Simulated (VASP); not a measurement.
# AlCu (rocksalt type) (Fm-3m) in VASP: notebook

The runs below take AlCu (rocksalt type) through single point, with PBE.

Program: VASP 6.6.1. These are calculated values, not measurements. Logs are shortened: lines on timing, memory, paths and dates and some standing lists are left out, and cuts for length are marked.

### Step 1. The cell of the first run

Symmetry: Fm-3m, No. 225, cubic system. Conventional cell: a = 4.687 Å, b = 4.687 Å, c = 4.687 Å, α = 90.00°, β = 90.00°, γ = 90.00°. Cu (site symmetry m-3m) has 6 Al at 2.34 Å within 3.1 Å. Within 3.1 Å of Al (site symmetry m-3m) lie 6 Cu at 2.34 Å.

### Step 2. Single point, PBE (12.87 Å³/atom)

INCAR

```
SYSTEM = AlCu
PREC = Accurate
ENCUT = 600
EDIFF = 1E-6
ISMEAR = -1
SIGMA = 0.1
LREAL = .FALSE.
LASPH = .TRUE.
NELM = 120
ALGO = Normal
ISIF = 2
LWAVE = .FALSE.
LCHARG = .TRUE.
GGA = PE
LELF = .TRUE.
LVHAR = .TRUE.
NBANDS = 14
GGA_COMPAT = .FALSE.
```

KPOINTS

```
regular mesh
0
G
  13 13 13
  0 0 0
```

POSCAR

```
AlCu
1.0
    0.0000000000      2.3436600371      2.3436600371
    2.3436600371      0.0000000000      2.3436600371
    2.3436600371      2.3436600371      0.0000000000
Cu Al
1 1
Direct
    0.0000000000      0.0000000000      0.0000000000
    0.5000000000      0.5000000000      0.5000000000
```

Potentials or basis: VASP PAW PBE potentials, release 64 (Cu, Al).

Command:

```
> cat potpaw_PBE.64/Cu/POTCAR potpaw_PBE.64/Al/POTCAR > POTCAR
> mpirun -np 1 vasp_std > vasp.out
```

OUTCAR:

```text
SYSTEM = AlCu
   PREC = Accurate
   ENCUT = 600
   EDIFF = 1E-6
   ISMEAR = -1
   LREAL = .FALSE.
   LASPH = .TRUE.
   NELM = 120
   ISIF = 2
   GGA = PE

 ion  position               nearest neighbor table
   1  0.000  0.000  0.000-   2 2.34   2 2.34   2 2.34   2 2.34   2 2.34   2 2.34
   2  0.500  0.500  0.500-   1 2.34   1 2.34   1 2.34   1 2.34   1 2.34   1 2.34

  LATTYP: Found a face centered cubic cell.
 ALAT       =     4.6873200742

  Lattice vectors:

 A1 = (   0.0000000000,   2.3436600371,   2.3436600371)
 A2 = (   2.3436600371,   0.0000000000,   2.3436600371)
 A3 = (   2.3436600371,   2.3436600371,   0.0000000000)

Analysis of symmetry for initial positions (statically):
=====================================================================
 Subroutine PRICEL returns:
 Original cell was already a primitive cell.

 Routine SETGRP: Setting up the symmetry group for a
 face centered cubic supercell.

 Subroutine GETGRP returns: Found 48 space group operations
 (whereof 48 operations were pure point group operations)
 out of a pool of 48 trial point group operations.

The static configuration has the point symmetry O_h .

Analysis of symmetry for dynamics (positions and initial velocities):
=====================================================================
 Subroutine PRICEL returns:
 Original cell was already a primitive cell.

 Routine SETGRP: Setting up the symmetry group for a
 face centered cubic supercell.

 Subroutine GETGRP returns: Found 48 space group operations
 (whereof 48 operations were pure point group operations)
 out of a pool of 48 trial point group operations.

The dynamic configuration has the point symmetry O_h .

 Subroutine INISYM returns: Found 48 space group operations
 (whereof 48 operations are pure point group operations),
 and found     1 'primitive' translations

----------------------------------------------------------------------------------------

                                     Primitive cell

  volume of cell :      25.7462

  direct lattice vectors                    reciprocal lattice vectors
     0.000000000  2.343660037  2.343660037    -0.213341522  0.213341522  0.213341522
     2.343660037  0.000000000  2.343660037     0.213341522 -0.213341522  0.213341522
     2.343660037  2.343660037  0.000000000     0.213341522  0.213341522 -0.213341522

  length of vectors
     3.314435810  3.314435810  3.314435810     0.369518356  0.369518356  0.369518356

  position of ions in fractional coordinates (direct lattice)
     0.000000000  0.000000000  0.000000000
     0.500000000  0.500000000  0.500000000

  ion indices of the primitive-cell ions
   primitive index   ion index
                 1           1
                 2           2

----------------------------------------------------------------------------------------

 KPOINTS: regular mesh

Automatic generation of k-mesh.
 Grid dimensions read from file:
 generate k-points for:   13   13   13

 Generating k-lattice:

  Cartesian coordinates                     Fractional coordinates (reciprocal lattice)
    -0.016410886  0.016410886  0.016410886     0.076923077  0.000000000  0.000000000
     0.016410886 -0.016410886  0.016410886     0.000000000  0.076923077  0.000000000
     0.016410886  0.016410886 -0.016410886     0.000000000  0.000000000  0.076923077

  Length of vectors
     0.028424489  0.028424489  0.028424489

  Shift w.r.t. Gamma in fractional coordinates (k-lattice)
     0.000000000  0.000000000  0.000000000

 Subroutine IBZKPT returns following result:
 ===========================================

 Found     84 irreducible k-points:

 Following reciprocal coordinates:
            Coordinates               Weight
  0.000000  0.000000  0.000000      1.000000
  0.076923  0.000000  0.000000      8.000000
  0.153846  0.000000  0.000000      8.000000
  0.230769  0.000000  0.000000      8.000000
  0.307692  0.000000  0.000000      8.000000
  0.384615  0.000000  0.000000      8.000000
[... 16 lines left out ...]
  0.384615  0.153846  0.000000     24.000000
  0.461538  0.153846  0.000000     24.000000
 [... further k-points ...]
   k-points           NKPTS =     84   k-points in BZ     NKDIM =     84   number of bands    NBANDS=     14
   number of dos      NEDOS =    301   number of ions     NIONS =      2
   total plane-waves  NPLWV =  21952
   dimension x,y,z NGX =    28 NGY =   28 NGZ =   28
   dimension x,y,z NGXF=    56 NGYF=   56 NGZF=   56
   ions per type =               1   1
   NGX,Y,Z   is equivalent  to a cutoff of  14.04, 14.04, 14.04 a.u.
   NGXF,Y,Z  is equivalent  to a cutoff of  28.09, 28.09, 28.09 a.u.
 SYSTEM =  AlCu
   PREC   = accura    normal or accurate (medium, high low for compatibility)
   ISTART =      0    job   : 0-new  1-cont  2-samecut
   ICHARG =      2    charge: 1-file 2-atom 10-const
   ISPIN  =      1    spin polarized calculation?
   LNONCOLLINEAR =      F non collinear calculations
   LSORBIT =      F    spin-orbit coupling
   LASPH  =      T    aspherical Exc in radial PAW
   ENCUT  =  600.0 eV  44.10 Ry    6.64 a.u.   6.62  6.62  6.62*2*pi/ulx,y,z
   NELM   =    120;   NELMIN=  2; NELMDL= -5     # of ELM steps
   EDIFF  = 0.1E-05   stopping-criterion for ELM
   LREAL  =      F    real-space projection
   EDIFFG = 0.1E-04   stopping-criterion for IOM
   NSW    =      0    number of steps for IOM
   IBRION =     -1    ionic relax: 0-MD 1-quasi-New 2-CG
   NFREE  =      0    steps in history (QN), initial steepest desc. (CG)
   ISIF   =      2    stress and relaxation
   ISYM   =      2    0-nonsym 1-usesym 2-fastsym
   POTIM  = 0.5000    time-step for ionic-motion
   TEBEG  =    0.0;   TEEND  =   0.0 temperature during run
   PSTRESS=    0.0 pullay stress
   NELECT =      14.0000    total number of electrons
   NUPDOWN=      -1.0000    fix difference up-down
   EMIN   =  10.00;   EMAX   =-10.00  energy-range for DOS
   EFERMI =   0.00;   METHOD = LEGACY
   ISMEAR =    -1;   SIGMA  =   0.10  broadening in eV -4-tet -1-fermi 0-gaus
   EFERMI_NEDOS =   21; number of points for ismear=-14 and -15
   IALGO  =     38    algorithm
   IMIX   =      4    mixing-type and parameters
     AMIX     =   0.40;   BMIX     =  1.00
     AMIX_MAG =   1.60;   BMIX_MAG =  1.00
  volume/ion in A,a.u.               =      12.87        86.87
  Fermi-wavevector in a.u.,A,eV,Ry     =   1.336225  2.525099 24.293162  1.785497
  Thomas-Fermi vector in A             =   2.464868
   LORBIT       =      0    0 simple, 1 ext, 2 COOP (PROOUT), +10 PAW based schemes
   GGA     = PE    functional components
   LHFCALC =     F    Hartree Fock is set to
   AEXX    =    0.0000 exact exchange contribution
   IVDW    =     0    specifies the selected vdW correction
   LEPSILON=     F    determine dielectric tensor
   LRPA    =     F    only Hartree local field effects (RPA)
 non-spin polarized calculation
  energy-cutoff  :      600.00
  volume of cell :       25.75
 maximum number of plane-waves:       884
   NGX = 13   NGY = 13   NGZ = 13

 number of electron      13.9999999 magnetization

 Free energy of the ion-electron system (eV)
  ---------------------------------------------------
  ext. energy  EPLUGINS =         0.00000000
  ---------------------------------------------------
  free energy    TOTEN  =        -6.55992691 eV

  energy without entropy =       -6.54162295  energy(sigma->0) =       -6.55077493

 E-fermi :   9.0807     XC(G=0): -11.6337

 val. band max:        8.9578782557   @ k =  -0.4615   0.3846   0.1538
 cond. band min:       9.1433401013   @ k =  -0.3077   0.4615   0.1538
 fundamental gap:      0.1854618456
 Fermi energy:         9.0807448498

 k-point     1 :       0.0000    0.0000    0.0000
  band No.  band energies     occupation
      1      -2.1677      2.00000
      2       4.6514      2.00000
      3       4.6514      2.00000
      4       4.6514      2.00000
      5       4.6777      2.00000
      6       4.6777      2.00000
      7      15.7008      0.00000
      8      15.7008      0.00000
      9      15.7008      0.00000
     10      19.0038      0.00000
     11      19.0038      0.00000
     12      19.0038      0.00000
     13      20.4997      0.00000
     14      23.7175      0.00000

 k-point     2 :       0.0769    0.0000    0.0000
  band No.  band energies     occupation
      1      -2.0446      2.00000
      2       4.6256      2.00000
      3       4.6491      2.00000
      4       4.6491      2.00000
      5       4.6881      2.00000
      6       4.6881      2.00000
      7      14.6529      0.00000
      8      15.5864      0.00000
      9      15.5864      0.00000
     10      18.7331      0.00000
     11      19.2950      0.00000
     12      19.2950      0.00000
     13      21.7196      0.00000
     14      22.2394      0.00000

 k-point     3 :       0.1538    0.0000    0.0000
  band No.  band energies     occupation
      1      -1.6774      2.00000
      2       4.5504      2.00000
      3       4.5959      2.00000
      4       4.5959      2.00000
      5       4.7661      2.00000
      6       4.7661      2.00000
      7      12.6276      0.00000
      8      15.3493      0.00000
      9      15.3493      0.00000
     10      18.4973      0.00000
     11      19.8612      0.00000
     12      19.8612      0.00000
     13      20.9175      0.00000
     14      20.9175      0.00000
[... 324 lines left out ...]
 k-point    23 :       0.3846    0.1538    0.0000
  band No.  band energies     occupation
      1       0.4667      2.00000
      2       4.0668      2.00000
      3       4.3207      2.00000
      4       4.5443      2.00000
      5       5.0951      2.00000
      6       5.1305      2.00000
      7       8.2658      1.99942
      8      12.7116      0.00000
      9      13.6074      0.00000
     10      15.3496      0.00000
     11      19.3796      0.00000
     12      20.4446      0.00000
     13      21.6715      0.00000
     14      24.0880      0.00000

 k-point    24 :       0.4615    0.1538    0.0000
  band No.  band energies     occupation
      1       1.4998      2.00000
      2       3.6843      2.00000
      3       4.3018      2.00000
      4       4.4752      2.00000
      5       5.2006      2.00000
      6       5.2616      2.00000
      7       6.7977      2.00000
      8      12.6802      0.00000
      9      12.8703      0.00000
     10      15.4777      0.00000
     11      19.6292      0.00000
     12      20.4511      0.00000
     13      22.0701      0.00000
     14      23.9155      0.00000

 [... further k-points ...]

------------------------ aborting loop because EDIFF is reached ----------------------------------------

  FORCE on cell =-STRESS in cart. coord.  units (eV):
  Direction    XX          YY          ZZ          XY          YZ          ZX
  --------------------------------------------------------------------------------------
  -------------------------------------------------------------------------------------
  Total        4.7308662      4.7308662      4.7308662      0.0000000     -0.0000000     -0.0000000
  in kB      294.3997283    294.3997283    294.3997283      0.0000000     -0.0000000     -0.0000000
  external PRESSURE =     294.3997283 kB  Pullay stress =       0.0000000 kB

 VOLUME and BASIS-vectors are now :
 -----------------------------------------------------------------------------
  energy-cutoff  :      600.00
  volume of cell :       25.75
      direct lattice vectors                 reciprocal lattice vectors
     0.000000000  2.343660037  2.343660037    -0.213341522  0.213341522  0.213341522
     2.343660037  0.000000000  2.343660037     0.213341522 -0.213341522  0.213341522
     2.343660037  2.343660037  0.000000000     0.213341522  0.213341522 -0.213341522

 POSITION                                       TOTAL-FORCE (eV/Angst)
 -----------------------------------------------------------------------------------
      0.00000      0.00000      0.00000        -0.000000     -0.000000      0.000000
      2.34366      2.34366      2.34366         0.000000      0.000000     -0.000000
 -----------------------------------------------------------------------------------
    total drift:                               -0.000000     -0.000000      0.000000

  FREE ENERGIE OF THE ION-ELECTRON SYSTEM (eV)
  ---------------------------------------------------
  free  energy   TOTEN  =        -6.5599269135 eV

  energy  without entropy=       -6.5416229541  energy(sigma->0) =       -6.55077493
```

Run time: 25 s. Hardware: 1 thread of Intel Xeon 8481C, shared host; peak memory 0.18 GiB.

What came out:

```yaml
Free_energy: -6.5599 eV
Pressure: 29.4 GPa
Band_gap_on_the_k_mesh: zero (bands 7 and 8 overlap by 8.17 eV)
```

Caveat: the cell stands under pressure.

### Step 3. Single point, PBE (10.30 Å³/atom)

This run uses another cell than the first one, of 10.30 Å³/atom.

INCAR

```
SYSTEM = AlCu
PREC = Accurate ; ENCUT = 600
EDIFF = 1E-6 ; ISMEAR = -1
SIGMA = 0.1 ; LREAL = .FALSE.
LASPH = .TRUE. ; NELM = 120
ALGO = Normal ; ISIF = 2
LWAVE = .FALSE. ; LCHARG = .FALSE.
GGA = PE ; NBANDS = 14
GGA_COMPAT = .FALSE.
```

KPOINTS

```
Automatic mesh
0
G
  13 13 13
  0 0 0
```

POSCAR

```
AlCu
1.0
    0.0000000000      2.1756612516      2.1756612516
    2.1756612516      0.0000000000      2.1756612516
    2.1756612516      2.1756612516      0.0000000000
Cu Al
1 1
Direct
    0.0000000000      0.0000000000      0.0000000000
    0.5000000000      0.5000000000      0.5000000000
```

Potentials or basis: VASP PAW PBE potentials, release 64 (Cu, Al).

Command:

```
> cat potpaw_PBE.64/Cu/POTCAR potpaw_PBE.64/Al/POTCAR > POTCAR
> mpirun -np 1 vasp_std > vasp.out
```

Run time: 39 s. Hardware: 1 thread of Intel Xeon 8481C, shared host; peak memory 0.18 GiB.

It converged, with:

```
Free energy            : -4.7239 eV
Pressure               : 95.4 GPa
Band gap on the k mesh : zero (bands 7 and 8 overlap by 9.96 eV)
```

Levels at points of the mesh, in eV from the Fermi level:
```
           k point  band 5  band 6  band 7  band 8  band 9  band 10
(0.00, 0.00, 0.00)   -5.59   -5.59    8.01    8.01    8.01    10.68
```

Caveat: the cell stands under pressure.

### Step 4. Single point, PBE (16.09 Å³/atom)

This run uses another cell than the first one, of 16.09 Å³/atom.

INCAR

```
  ALGO = Normal
  EDIFF = 1E-6
  ENCUT = 600
  GGA = PE
  GGA_COMPAT = F
  ISIF = 2
  ISMEAR = -1
  LASPH = T
  LCHARG = T
  LELF = T
  LREAL = F
  LVHAR = T
  LWAVE = F
  NBANDS = 14
  NELM = 120
  PREC = Accurate
  SIGMA = 0.1
```

KPOINTS

```
k-points
0
Gamma
  13 13 13
```

POSCAR

```
AlCu
1.0
    0.0000000000      2.5246312428      2.5246312428
    2.5246312428      0.0000000000      2.5246312428
    2.5246312428      2.5246312428      0.0000000000
Cu Al
1 1
Direct
    0.0000000000      0.0000000000      0.0000000000
    0.5000000000      0.5000000000      0.5000000000
```

Command:

```
> cat potpaw_PBE.64/Cu/POTCAR potpaw_PBE.64/Al/POTCAR > POTCAR
> mpirun -np 1 vasp_std > vasp.out
```

Run time: 84 s. Hardware: 1 thread of Intel Xeon 8481C, shared host; peak memory 0.2 GiB.

It converged, with:

```
Free energy            : -7.0489 eV
Pressure               : 0.3 GPa
Band gap on the k mesh : zero (bands 7 and 8 overlap by 6.96 eV)
```

Levels at points of the mesh, in eV from the Fermi level:
```csv
k point,band 3,band 4,band 5,band 6,band 7,band 8,band 9,band 10,band 11,band 12
"(0.00, 0.00, 0.00)",-3.51,-3.50,-3.50,-3.50,5.48,5.48,5.48,9.18,9.18,9.18
```

(Continued in part 2 of 2.)

The gap in the log of VASP goes by the Fermi energy; the results here count the filled bands.